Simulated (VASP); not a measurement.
MgSi10N16 (a cell with a defect), 27 atoms in the cell. The cell holds a defect, 27 atoms: a = 7.664 Å, b = 7.664 Å, c = 5.853 Å, α = 90.00°, β = 90.00°, γ = 120.00°. 

* Program: VASP 6.6.1
* Task: single point
* Functional: PBE
* Potentials or basis: VASP PAW PBE potentials, release 64 (Si, Mg, N)
* Cutoff: 520 eV
* k mesh: 1 × 1 × 1
* Occupations: fermi-dirac, width 0.01 eV
* Spin: no spin polarisation
* Dipole correction: no
* Charge: -6
* Further INCAR settings: ALGO = Normal; EDIFF = 1e-06; NBANDS = 80; NELECT = 128.0

Potentials or basis: VASP PAW PBE potentials, release 64 (Si, Mg, N).

Run with:

```bash
$ cat potpaw_PBE.64/Si/POTCAR potpaw_PBE.64/Mg/POTCAR potpaw_PBE.64/N/POTCAR > POTCAR
$ mpirun -np 1 vasp_gam > vasp.out
```

Hardware: 1 thread of Intel(R) Xeon(R) Processor (Emerald Rapids), with other jobs on the host.

Problem. Estimate the wall time of this run.

Solution. Run time: 92 s on 1 thread of Intel(R) Xeon(R) Processor (Emerald Rapids), on a shared host, peak memory 0.38 GiB. Counts: scf iterations 18, k points 1.
